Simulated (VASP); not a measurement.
# In (Im-3m) in VASP: single point with r2SCAN

Aim: the single point of In with r2SCAN.

Program: VASP 6.6.1. These are calculated values, not measurements. Logs are shortened: lines on timing, memory, paths and dates and some standing lists are left out, and cuts for length are marked.

## (1) The cell of the first run

Symmetry: Im-3m, No. 229, cubic system. The conventional cell has a = 3.765 Å, b = 3.765 Å, c = 3.765 Å, α = 90.00°, β = 90.00°, γ = 90.00°. In (site symmetry m-3m) has 14 In at 3.26 to 3.77 Å within 4.3 Å.

This isn't the form of In at room conditions, which is tetragonal.

## (2) Single point, r2SCAN

File POSCAR:

```
In
1.0
   -1.8825252400      1.8825252400      1.8825252400
    1.8825252400     -1.8825252400      1.8825252400
    1.8825252400      1.8825252400     -1.8825252400
In
1
Direct
    0.0000000000      0.0000000000      0.0000000000
```

File INCAR.step1:

```
ALGO = Normal ; EDIFF = 1E-5
ENCUT = 550 ; GGA = PE
GGA_COMPAT = False ; ISMEAR = 0
LASPH = True ; LCHARG = False
LREAL = False ; LWAVE = True
NBANDS = 12 ; NELM = 120
PREC = Accurate ; SIGMA = 0.1
```

File INCAR.step2:

```
ALGO = Normal ; EDIFF = 1E-6
ENCUT = 550 ; GGA_COMPAT = False
ISIF = 2 ; ISMEAR = 0
ISTART = 1 ; LASPH = True
LCHARG = False ; LMIXTAU = True
LREAL = False ; LWAVE = False
METAGGA = R2SCAN ; NBANDS = 12
NELM = 120 ; PREC = Accurate
SIGMA = 0.1
```

File KPOINTS:

```
k-points
0
Gamma
  6 6 6
```

Potentials or basis: VASP PAW PBE potentials, release 64 (In_d).

The run is started by

```bash
$ cat potpaw_PBE.64/In_d/POTCAR > POTCAR
$ cp INCAR.step1 INCAR
$ mpirun -np 1 vasp_std > vasp.out
$ cp INCAR.step2 INCAR
$ mpirun -np 1 vasp_std > vasp.out
```

OUTCAR:

```text
EDIFF = 1E-6
   ENCUT = 550
   ISIF = 2
   ISMEAR = 0
   ISTART = 1
   LASPH = True
   LREAL = False
   METAGGA = R2SCAN
   NELM = 120
   PREC = Accurate

 ion  position               nearest neighbor table
   1  0.000  0.000  0.000-

  LATTYP: Found a body centered cubic cell.
 ALAT       =     3.7650504800

  Lattice vectors:

 A1 = (  -1.8825252400,   1.8825252400,   1.8825252400)
 A2 = (   1.8825252400,  -1.8825252400,   1.8825252400)
 A3 = (   1.8825252400,   1.8825252400,  -1.8825252400)

Analysis of symmetry for initial positions (statically):
=====================================================================
 Subroutine PRICEL returns:
 Original cell was already a primitive cell.

 Routine SETGRP: Setting up the symmetry group for a
 body centered cubic supercell.

 Subroutine GETGRP returns: Found 48 space group operations
 (whereof 48 operations were pure point group operations)
 out of a pool of 48 trial point group operations.

The static configuration has the point symmetry O_h .

Analysis of symmetry for dynamics (positions and initial velocities):
=====================================================================
 Subroutine PRICEL returns:
 Original cell was already a primitive cell.

 Routine SETGRP: Setting up the symmetry group for a
 body centered cubic supercell.

 Subroutine GETGRP returns: Found 48 space group operations
 (whereof 48 operations were pure point group operations)
 out of a pool of 48 trial point group operations.

The dynamic configuration has the point symmetry O_h .

 Subroutine INISYM returns: Found 48 space group operations
 (whereof 48 operations are pure point group operations),
 and found     1 'primitive' translations

----------------------------------------------------------------------------------------

                                     Primitive cell

  volume of cell :      26.6859

  direct lattice vectors                    reciprocal lattice vectors
    -1.882525240  1.882525240  1.882525240     0.000000000  0.265600689  0.265600689
     1.882525240 -1.882525240  1.882525240     0.265600689  0.000000000  0.265600689
     1.882525240  1.882525240 -1.882525240     0.265600689  0.265600689  0.000000000

  length of vectors
     3.260629362  3.260629362  3.260629362     0.375616096  0.375616096  0.375616096

  position of ions in fractional coordinates (direct lattice)
     0.000000000  0.000000000  0.000000000

  ion indices of the primitive-cell ions
   primitive index   ion index
                 1           1

----------------------------------------------------------------------------------------

 KPOINTS: k-points

Automatic generation of k-mesh.
 Grid dimensions read from file:
 generate k-points for:    6    6    6

 Generating k-lattice:

  Cartesian coordinates                     Fractional coordinates (reciprocal lattice)
     0.000000000  0.044266781  0.044266781     0.166666667  0.000000000  0.000000000
     0.044266781  0.000000000  0.044266781     0.000000000  0.166666667  0.000000000
     0.044266781  0.044266781  0.000000000     0.000000000  0.000000000  0.166666667

  Length of vectors
     0.062602683  0.062602683  0.062602683

  Shift w.r.t. Gamma in fractional coordinates (k-lattice)
     0.000000000  0.000000000  0.000000000

 Subroutine IBZKPT returns following result:
 ===========================================

 Found     16 irreducible k-points:

 Following reciprocal coordinates:
            Coordinates               Weight
  0.000000  0.000000  0.000000      1.000000
  0.166667  0.000000  0.000000     12.000000
  0.333333  0.000000  0.000000     12.000000
  0.500000  0.000000  0.000000      6.000000
  0.166667  0.166667  0.000000     24.000000
  0.333333  0.166667  0.000000     48.000000
[... 8 lines left out ...]
  0.500000  0.500000  0.333333     12.000000
  0.500000  0.500000  0.500000      1.000000
   k-points           NKPTS =     16   k-points in BZ     NKDIM =     16   number of bands    NBANDS=     12
   number of dos      NEDOS =    301   number of ions     NIONS =      1
   total plane-waves  NPLWV =  21952
   dimension x,y,z NGX =    28 NGY =   28 NGZ =   28
   dimension x,y,z NGXF=    56 NGYF=   56 NGZF=   56
   ions per type =               1
   NGX,Y,Z   is equivalent  to a cutoff of  14.28, 14.28, 14.28 a.u.
   NGXF,Y,Z  is equivalent  to a cutoff of  28.55, 28.55, 28.55 a.u.
 SYSTEM =  unknown system
   PREC   = accura    normal or accurate (medium, high low for compatibility)
   ISTART =      1    job   : 0-new  1-cont  2-samecut
   ICHARG =      0    charge: 1-file 2-atom 10-const
   ISPIN  =      1    spin polarized calculation?
   LNONCOLLINEAR =      F non collinear calculations
   LSORBIT =      F    spin-orbit coupling
   LASPH  =      T    aspherical Exc in radial PAW
   ENCUT  =  550.0 eV  40.42 Ry    6.36 a.u.   6.24  6.24  6.24*2*pi/ulx,y,z
   NELM   =    120;   NELMIN=  2; NELMDL=  0     # of ELM steps
   EDIFF  = 0.1E-05   stopping-criterion for ELM
   LREAL  =      F    real-space projection
   EDIFFG = 0.1E-04   stopping-criterion for IOM
   NSW    =      0    number of steps for IOM
   IBRION =     -1    ionic relax: 0-MD 1-quasi-New 2-CG
   NFREE  =      0    steps in history (QN), initial steepest desc. (CG)
   ISIF   =      2    stress and relaxation
   ISYM   =      2    0-nonsym 1-usesym 2-fastsym
   POTIM  = 0.5000    time-step for ionic-motion
   TEBEG  =    0.0;   TEEND  =   0.0 temperature during run
   PSTRESS=    0.0 pullay stress
   NELECT =      13.0000    total number of electrons
   NUPDOWN=      -1.0000    fix difference up-down
   EMIN   =  10.00;   EMAX   =-10.00  energy-range for DOS
   EFERMI =   0.00;   METHOD = LEGACY
   ISMEAR =     0;   SIGMA  =   0.10  broadening in eV -4-tet -1-fermi 0-gaus
   EFERMI_NEDOS =   21; number of points for ismear=-14 and -15
   IALGO  =     38    algorithm
   IMIX   =      4    mixing-type and parameters
     AMIX     =   0.40;   BMIX     =  1.00
     AMIX_MAG =   1.60;   BMIX_MAG =  1.00
  volume/ion in A,a.u.               =      26.69       180.09
  Fermi-wavevector in a.u.,A,eV,Ry     =   1.288136  2.434225 22.576080  1.659295
  Thomas-Fermi vector in A             =   2.420108
   LORBIT       =      0    0 simple, 1 ext, 2 COOP (PROOUT), +10 PAW based schemes
   METAGGA = R2SCAN    functional components
   LHFCALC =     F    Hartree Fock is set to
   AEXX    =    0.0000 exact exchange contribution
   IVDW    =     0    specifies the selected vdW correction
   LEPSILON=     F    determine dielectric tensor
   LRPA    =     F    only Hartree local field effects (RPA)
 non-spin polarized calculation
 Gauss-broadening in eV      SIGMA  =   0.10
  energy-cutoff  :      550.00
  volume of cell :       26.69
 maximum number of plane-waves:       798
 NGX is ok and might be reduce to    28

 number of electron      12.9999996 magnetization

 Free energy of the ion-electron system (eV)
  ---------------------------------------------------
  ext. energy  EPLUGINS =         0.00000000
  ---------------------------------------------------
  free energy    TOTEN  =       -22.58388479 eV

  energy without entropy =      -22.58065011  energy(sigma->0) =      -22.58226745

 E-fermi :   7.1237     XC(G=0): -10.9890

 val. band max:        6.6865103079   @ k =   0.5000   0.5000   0.3333
 cond. band min:       7.2050263485   @ k =  -0.3333   0.5000   0.1667
 fundamental gap:      0.5185160406
 Fermi energy:         7.1236843637

 k-point     1 :       0.0000    0.0000    0.0000
  band No.  band energies     occupation
      1      -8.0170      2.00000
      2      -8.0170      2.00000
      3      -8.0169      2.00000
      4      -7.7343      2.00000
      5      -7.7343      2.00000
      6      -2.6347      2.00000
      7      18.7967      0.00000
      8      18.7967      0.00000
      9      18.7967      0.00000
     10      20.9735      0.00000
     11      20.9735      0.00000
     12      20.9735      0.00000

 k-point     2 :       0.1667    0.0000    0.0000
  band No.  band energies     occupation
      1      -8.0454      2.00000
      2      -7.9967      2.00000
      3      -7.9078      2.00000
      4      -7.7609      2.00000
      5      -7.7358      2.00000
      6      -1.9611      2.00000
      7      14.1506      0.00000
      8      16.5859      0.00000
      9      17.4650      0.00000
     10      19.2388      0.00000
     11      19.3679      0.00000
     12      21.1135      0.00000

 k-point     3 :       0.3333    0.0000    0.0000
  band No.  band energies     occupation
      1      -8.1018      2.00000
      2      -8.0173      2.00000
      3      -7.7690      2.00000
      4      -7.7379      2.00000
      5      -7.6809      2.00000
      6       0.0982      2.00000
      7       8.3456      0.00000
      8      14.2485      0.00000
      9      15.6692      0.00000
     10      18.0886      0.00000
     11      18.2056      0.00000
     12      23.1090      0.00000
[... 166 lines left out ...]
 k-point    15 :       0.5000    0.5000    0.3333
  band No.  band energies     occupation
      1      -8.0612      2.00000
      2      -8.0318      2.00000
      3      -7.7440      2.00000
      4      -7.6823      2.00000
      5      -7.5952      2.00000
      6       5.5468      2.00000
      7       6.6865      2.00000
      8       9.3209      0.00000
      9      11.3340      0.00000
     10      14.7445      0.00000
     11      15.6083      0.00000
     12      25.1566      0.00000

 k-point    16 :       0.5000    0.5000    0.5000
  band No.  band energies     occupation
      1      -8.1204      2.00000
      2      -8.1204      2.00000
      3      -7.6059      2.00000
      4      -7.6059      2.00000
      5      -7.6059      2.00000
      6       8.4485      0.00000
      7       8.5236      0.00000
      8       8.5236      0.00000
      9       8.5236      0.00000
     10      12.7852      0.00000
     11      12.7852      0.00000
     12      27.7642      0.00000

------------------------ aborting loop because EDIFF is reached ----------------------------------------

  FORCE on cell =-STRESS in cart. coord.  units (eV):
  Direction    XX          YY          ZZ          XY          YZ          ZX
  --------------------------------------------------------------------------------------
  -------------------------------------------------------------------------------------
  Total       -0.1525552     -0.1525552     -0.1525552     -0.0000000     -0.0000000     -0.0000000
  in kB       -9.1591501     -9.1591501     -9.1591501     -0.0000000     -0.0000000     -0.0000000
  external PRESSURE =      -9.1591501 kB  Pullay stress =       0.0000000 kB

 VOLUME and BASIS-vectors are now :
 -----------------------------------------------------------------------------
  energy-cutoff  :      550.00
  volume of cell :       26.69
      direct lattice vectors                 reciprocal lattice vectors
    -1.882525240  1.882525240  1.882525240     0.000000000  0.265600689  0.265600689
     1.882525240 -1.882525240  1.882525240     0.265600689  0.000000000  0.265600689
     1.882525240  1.882525240 -1.882525240     0.265600689  0.265600689  0.000000000

 POSITION                                       TOTAL-FORCE (eV/Angst)
 -----------------------------------------------------------------------------------
      0.00000      0.00000      0.00000         0.000000      0.000000      0.000000
 -----------------------------------------------------------------------------------
    total drift:                               -0.000000     -0.000000     -0.000000

  FREE ENERGIE OF THE ION-ELECTRON SYSTEM (eV)
  ---------------------------------------------------
  free  energy   TOTEN  =       -22.5838847889 eV

  energy  without entropy=      -22.5806501127  energy(sigma->0) =      -22.58226745
```

Run time: 18 s. Hardware: 1 thread of Intel Xeon 8481C, shared host; peak memory 0.16 GiB.

Results:

* Free energy: -22.5839 eV
* Pressure: -0.9 GPa
* Band gap on the k mesh: zero (an odd number of electrons rules out a gap without spin polarisation)

Caveat: the k points lie up to 0.39 Å⁻¹ apart, too coarse for converged energies and pressures of a metal; the PAW data sets were made with another functional, which shifts forces and pressure a little; spin-orbit coupling is left out, which moves the levels of the heavy elements.

The gap in the log of VASP goes by the Fermi energy; the results here count the filled bands.